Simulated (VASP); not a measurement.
## SiB5: relaxation of cell and atoms with PBE

SiB5:

```
CELL_PARAMETERS angstrom
3.30398 0.00000 0.00000
0.00000 3.30398 0.00000
0.00000 0.00000 5.84963
ATOMIC_POSITIONS crystal
Si 0.50000 0.50000 0.50000
B 0.00000 0.00000 0.28346
B 0.00000 0.00000 0.71654
B 0.00000 0.50000 0.50000
B 0.50000 0.00000 0.50000
B 0.50000 0.50000 0.00000
```

The cell was generated, and may not be a known phase.

| Property | Result |
| --- | --- |
| Program | VASP 6.6.1 |
| Task | relaxation of cell and atoms |
| Functional | PBE |
| Potentials or basis | VASP PAW PBE potentials, release 64 (Si, B) |
| Cutoff | 500 eV |
| k mesh | 5 × 5 × 3 |
| Occupations | gaussian, width 0.2 eV |
| Spin | no spin polarisation |
| Dipole correction | no |
| Further INCAR settings | ALGO = Normal; EDIFF = 1e-07; IBRION = 2; EDIFFG = -0.08; NSW = 36; ISIF = 3 |

```
Relaxed volume                        : 10.06 Å³/atom
Relaxed cell                          : a = 4.075 Å, b = 4.075 Å, c = 3.635 Å, α = 90.00°, β = 90.00°, γ = 90.00°
Space group after relaxing (to 0.1 Å) : P4/mmm (No. 123)
Energy gained by relaxing             : 1466.8 meV/atom
Ionic steps                           : 22
Pressure after relaxing               : 0.1 GPa
Largest force after relaxing          : 0.019 eV/Å
Band gap on the k mesh                : zero (an odd number of electrons rules out a gap without spin polarisation)
```

Forces in eV/Å, atoms in the order of the input:
```
Si   0.000  0.000  0.000
B    0.000  0.000 -0.019
B    0.000  0.000  0.019
B    0.000  0.000  0.000
B    0.000  0.000  0.000
B    0.000  0.000  0.000
```

Stress tensor (GPa, compression positive):
```
-0.27  0.00  0.00
 0.00 -0.27  0.00
 0.00  0.00  0.80
```

Step by step:
```
step  energy change (eV)  largest force (eV/Å)  pressure (GPa)  volume (Å³)
   1              0.0000                0.1803           38.72        63.86
   2             -3.6691                1.4469          -11.69        89.23
   3             -3.7401                1.2838           -7.10        84.39
   4             -4.8751                1.7247           -8.10        79.28
   5             -6.4188               14.4548           15.18        61.96
   6             -5.9095                1.4316           -8.66        74.64
   7             -7.2677                0.4057           -5.53        68.50
   8             -7.6779                4.2536            0.06        65.28
   9             -7.6708                3.3820           -1.36        65.83
  10             -8.0599                5.2491            2.45        62.97
  11             -8.0503                6.4666            6.81        61.16
  12             -8.3093                4.6386            6.79        60.37
  13             -8.3844                3.2131            7.82        59.64
  14             -8.5552                2.2829            4.69        60.26
  15             -8.7683                0.5824           -2.74        62.09
  16             -8.7690                0.5261           -3.04        62.18
  17             -8.7790                0.4479           -2.48        61.83
  18             -8.7975                0.1995           -0.69        60.81
  19             -8.7767                0.3882            3.52        58.80
  20             -8.7998                0.0806            0.22        60.34
  21             -8.7999                0.0700            0.29        60.30
  22             -8.8008                0.0190            0.08        60.34
```

Final structure:
```
Si B
1.0
     4.07461    0.00000    0.00000
     0.00000    4.07461    0.00000
     0.00000    0.00000    3.63457
Si B
1 5
Direct
  0.50000 0.50000 0.50000
  0.00000 0.00000 0.25922
  0.00000 0.00000 0.74078
  0.00000 0.50000 0.50000
  0.50000 0.00000 0.50000
  0.50000 0.50000 0.00000
```

Levels at points of the mesh, in eV from the Fermi level:
```tsv
k point	band 6	band 7	band 8	band 9	band 10	band 11	band 12	band 13
(0.00, 0.00, 0.00)	-4.35	-4.31	-1.11	-1.11	-0.26	0.79	3.03	3.72
```

Run time: 2.8 min on 1 thread of Intel(R) Xeon(R) Processor (Emerald Rapids), with other jobs on the host, peak memory 0.16 GiB.

Caveat: the k points lie up to 0.58 Å⁻¹ apart in the final cell, too coarse for converged energies and pressures of a metal; a cell axis changed by over 15 % at a fixed basis, so the end point is rough; an odd number of electrons without spin polarisation forces a metal; a magnetic or distorted state may lie lower.
